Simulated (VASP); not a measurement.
# ErC3 (Fm-3m) in VASP: single point with PBE

Aim: the single point of ErC3 with PBE.

All numbers are computed with VASP 6.6.1; they aren't measurements. Logs are shortened: lines on timing, memory, paths and dates and some standing lists are left out, and cuts for length are marked.

## Step 1: The cell of the first run

It takes space group Fm-3m (No. 225, cubic). The conventional cell has a = 5.649 Å, b = 5.649 Å, c = 5.649 Å, α = 90.00°, β = 90.00°, γ = 90.00°. Er (site symmetry m-3m) has 14 C at 2.45 to 2.82 Å within 3.2 Å. C (site symmetry -43m) has 4 Er at 2.45 Å and 10 C at 2.45 to 2.82 Å within 3.2 Å. Within 3.2 Å of C (site symmetry m-3m) lie 8 C at 2.45 Å and 6 Er at 2.82 Å.

The cell was generated, and may not be a known phase.

## Step 2: Single point, PBE

File INCAR:

```
SYSTEM = ErC3
ALGO     = Normal         ! electronic algorithm
EDIFF    = 1E-6           ! SCF threshold, eV
ENCUT    = 600            ! plane-wave cutoff, eV
GGA      = PE             ! functional
GGA_COMPAT= .FALSE.      
ISIF     = 2              ! what is computed and relaxed
ISMEAR   = 0              ! smearing method
LASPH    = .TRUE.         ! aspherical terms in the spheres
LCHARG   = .TRUE.         ! write CHGCAR
LELF     = .TRUE.         ! ELF
LMAXMIX  = 6              ! l up to which the mixer works
LREAL    = .FALSE.        ! projectors in reciprocal space
LVHAR    = .TRUE.       
LWAVE    = .FALSE.        ! write WAVECAR
NBANDS   = 25             ! bands
NELM     = 200            ! most SCF steps
PREC     = Accurate       ! precision mode
SIGMA    = 0.2            ! smearing width, eV
```

File KPOINTS:

```
k-points
0
G
  5 5 5
  0 0 0
```

File POSCAR:

```
ErC3
1.0
    0.0000000000      2.8242592087      2.8242592087
    2.8242592087      0.0000000000      2.8242592087
    2.8242592087      2.8242592087      0.0000000000
Er C
1 3
Direct
    0.0000000000      0.0000000000      0.0000000000
    0.7500000000      0.7500000000      0.7500000000
    0.2500000000      0.2500000000      0.2500000000
    0.5000000000      0.5000000000      0.5000000000
```

Potentials or basis: VASP PAW PBE potentials, release 64 (Er, C).

Command:

```console
> cat potpaw_PBE.64/Er/POTCAR potpaw_PBE.64/C/POTCAR > POTCAR
> mpirun -np 1 vasp_std > vasp.out
```

OUTCAR:

```text
SYSTEM = ErC3
   EDIFF = 1E-6
   ENCUT = 600
   GGA = PE
   ISIF = 2
   ISMEAR = 0
   LASPH = .TRUE.
   LREAL = .FALSE.
   NELM = 200
   PREC = Accurate

 ion  position               nearest neighbor table
   1  0.000  0.000  0.000-   2 2.45   3 2.45   2 2.45   2 2.45   2 2.45   3 2.45   3 2.45   3 2.45
                             4 2.82   4 2.82   4 2.82   4 2.82   4 2.82   4 2.82
   2  0.750  0.750  0.750-   1 2.45   1 2.45   1 2.45   1 2.45
   3  0.250  0.250  0.250-   1 2.45   1 2.45   1 2.45   1 2.45
   4  0.500  0.500  0.500-   1 2.82   1 2.82   1 2.82   1 2.82   1 2.82   1 2.82

  LATTYP: Found a face centered cubic cell.
 ALAT       =     5.6485184174

  Lattice vectors:

 A1 = (   0.0000000000,   2.8242592087,   2.8242592087)
 A2 = (   2.8242592087,   0.0000000000,   2.8242592087)
 A3 = (   2.8242592087,   2.8242592087,   0.0000000000)

Analysis of symmetry for initial positions (statically):
=====================================================================
 Subroutine PRICEL returns:
 Original cell was already a primitive cell.

 Routine SETGRP: Setting up the symmetry group for a
 face centered cubic supercell.

 Subroutine GETGRP returns: Found 48 space group operations
 (whereof 48 operations were pure point group operations)
 out of a pool of 48 trial point group operations.

The static configuration has the point symmetry O_h .

Analysis of symmetry for dynamics (positions and initial velocities):
=====================================================================
 Subroutine PRICEL returns:
 Original cell was already a primitive cell.

 Routine SETGRP: Setting up the symmetry group for a
 face centered cubic supercell.

 Subroutine GETGRP returns: Found 48 space group operations
 (whereof 48 operations were pure point group operations)
 out of a pool of 48 trial point group operations.

The dynamic configuration has the point symmetry O_h .

 Subroutine INISYM returns: Found 48 space group operations
 (whereof 48 operations are pure point group operations),
 and found     1 'primitive' translations

----------------------------------------------------------------------------------------

                                     Primitive cell

  volume of cell :      45.0551

  direct lattice vectors                    reciprocal lattice vectors
     0.000000000  2.824259209  2.824259209    -0.177037574  0.177037574  0.177037574
     2.824259209  0.000000000  2.824259209     0.177037574 -0.177037574  0.177037574
[... 74 lines left out ...]
   EDIFF  = 0.1E-05   stopping-criterion for ELM
   LREAL  =      F    real-space projection
   EDIFFG = 0.1E-04   stopping-criterion for IOM
   NSW    =      0    number of steps for IOM
   IBRION =     -1    ionic relax: 0-MD 1-quasi-New 2-CG
   NFREE  =      0    steps in history (QN), initial steepest desc. (CG)
   ISIF   =      2    stress and relaxation
   ISYM   =      2    0-nonsym 1-usesym 2-fastsym
   POTIM  = 0.5000    time-step for ionic-motion
   TEBEG  =    0.0;   TEEND  =   0.0 temperature during run
   PSTRESS=    0.0 pullay stress
   NELECT =      34.0000    total number of electrons
   NUPDOWN=      -1.0000    fix difference up-down
   EMIN   =  10.00;   EMAX   =-10.00  energy-range for DOS
   EFERMI =   0.00;   METHOD = LEGACY
   ISMEAR =     0;   SIGMA  =   0.20  broadening in eV -4-tet -1-fermi 0-gaus
   EFERMI_NEDOS =   21; number of points for ismear=-14 and -15
   IALGO  =     38    algorithm
   IMIX   =      4    mixing-type and parameters
     AMIX     =   0.40;   BMIX     =  1.00
     AMIX_MAG =   1.60;   BMIX_MAG =  1.00
  volume/ion in A,a.u.               =      11.26        76.01
  Fermi-wavevector in a.u.,A,eV,Ry     =   1.490459  2.816558 30.224891  2.221467
  Thomas-Fermi vector in A             =   2.603238
   LORBIT       =      0    0 simple, 1 ext, 2 COOP (PROOUT), +10 PAW based schemes
   GGA     = PE    functional components
   LHFCALC =     F    Hartree Fock is set to
   AEXX    =    0.0000 exact exchange contribution
   IVDW    =     0    specifies the selected vdW correction
   LEPSILON=     F    determine dielectric tensor
   LRPA    =     F    only Hartree local field effects (RPA)
 non-spin polarized calculation
 Gauss-broadening in eV      SIGMA  =   0.20
  energy-cutoff  :      600.00
  volume of cell :       45.06
 maximum number of plane-waves:      1524
   NGX = 15   NGY = 15   NGZ = 15

 number of electron      33.9999989 magnetization

 Free energy of the ion-electron system (eV)
  ---------------------------------------------------
  ext. energy  EPLUGINS =         0.00000000
  ---------------------------------------------------
  free energy    TOTEN  =       -22.42675037 eV

  energy without entropy =      -22.17404864  energy(sigma->0) =      -22.30039950

 E-fermi :   4.3730     XC(G=0): -12.1317

 val. band max:        4.3725659300   @ k =   0.2000   0.0000   0.0000
 cond. band min:       4.3859382139   @ k =  -0.2000   0.2000   0.0000
 fundamental gap:      0.0133722840
 Fermi energy:         4.3729658559

 k-point     1 :       0.0000    0.0000    0.0000
  band No.  band energies     occupation
      1     -43.0730      2.00000
      2     -17.2954      2.00000
      3     -17.2954      2.00000
      4     -17.2954      2.00000
      5      -9.2247      2.00000
      6      -2.9269      2.00000
[... 269 lines left out ...]
     24      11.3780      0.00000
     25      12.0565      0.00000

------------------------ aborting loop because EDIFF is reached ----------------------------------------

  FORCE on cell =-STRESS in cart. coord.  units (eV):
  Direction    XX          YY          ZZ          XY          YZ          ZX
  --------------------------------------------------------------------------------------
  -------------------------------------------------------------------------------------
  Total       -1.9452725     -1.9452725     -1.9452725      0.0000000      0.0000000     -0.0000000
  in kB      -69.1747157    -69.1747157    -69.1747157      0.0000000      0.0000000     -0.0000000
  external PRESSURE =     -69.1747157 kB  Pullay stress =       0.0000000 kB

 VOLUME and BASIS-vectors are now :
 -----------------------------------------------------------------------------
  energy-cutoff  :      600.00
  volume of cell :       45.06
      direct lattice vectors                 reciprocal lattice vectors
     0.000000000  2.824259209  2.824259209    -0.177037574  0.177037574  0.177037574
     2.824259209  0.000000000  2.824259209     0.177037574 -0.177037574  0.177037574
     2.824259209  2.824259209  0.000000000     0.177037574  0.177037574 -0.177037574

 POSITION                                       TOTAL-FORCE (eV/Angst)
 -----------------------------------------------------------------------------------
      0.00000      0.00000      0.00000        -0.000000      0.000000      0.000000
      4.23639      4.23639      4.23639        -0.000000     -0.000000     -0.000000
      1.41213      1.41213      1.41213         0.000000      0.000000      0.000000
      2.82426      2.82426      2.82426        -0.000000      0.000000      0.000000
 -----------------------------------------------------------------------------------
    total drift:                                0.000000     -0.000000      0.000000

  FREE ENERGIE OF THE ION-ELECTRON SYSTEM (eV)
  ---------------------------------------------------
  free  energy   TOTEN  =       -22.4267503677 eV

  energy  without entropy=      -22.1740486391  energy(sigma->0) =      -22.30039950
```

OSZICAR:

```text
N       E                     dE             d eps       ncg     rms          rms(c)
DAV:   1     0.240234000607E+03    0.24023E+03   -0.13893E+04   788   0.858E+03
DAV:   2     0.192904614274E+02   -0.22094E+03   -0.20046E+03   733   0.819E+02
DAV:   3    -0.220656374863E+02   -0.41356E+02   -0.36189E+02   769   0.183E+02
[... 13 lines left out ...]
DAV:  61    -0.224267547423E+02    0.25684E-04   -0.22115E-04   946   0.208E-01    0.849E-01
DAV:  62    -0.224267562664E+02   -0.15241E-05   -0.40979E-05   866   0.168E-01    0.290E-01
DAV:  63    -0.224267547559E+02    0.15105E-05   -0.61847E-06   754   0.432E-02    0.805E-02
DAV:  64    -0.224267502477E+02    0.45081E-05   -0.38075E-06   707   0.459E-02    0.611E-02
DAV:  65    -0.224267503677E+02   -0.11992E-06   -0.31806E-06   477   0.141E-02
   1 F= -.22426750E+02 E0= -.22300400E+02  d E =-.252702E+00
```

stdout:

```text
POSCAR found type information on POSCAR ErC
 POSCAR found :  2 types and       4 ions
 scaLAPACK will be used
 LDA part: xc-table for (Slater+PW92), standard interpolation
 POSCAR, INCAR and KPOINTS ok, starting setup
 FFT: planning ... GRIDC
 FFT: planning ... GRID_SOFT
 FFT: planning ... GRID
 WAVECAR not read
 entering main loop
```

It took 2.2 min on 1 thread of Intel Xeon (Emerald Rapids), shared host; peak memory 0.19 GiB.

Results:

```yaml
Free_energy: -22.4268 eV
Pressure: -6.9 GPa
Band_gap_on_the_k_mesh: 0.01 eV (least direct gap 0.07 eV)
```

Caveat: the cell stands under tension; spin-orbit coupling is left out, which moves the levels of the heavy elements; an odd mesh through Γ misses points on the zone boundary, where band edges can lie; semilocal functionals describe open f shells poorly, which spoils levels, moments and volumes. Spin polarisation is off, so any magnetic state and its effect on volume and gap are missing.
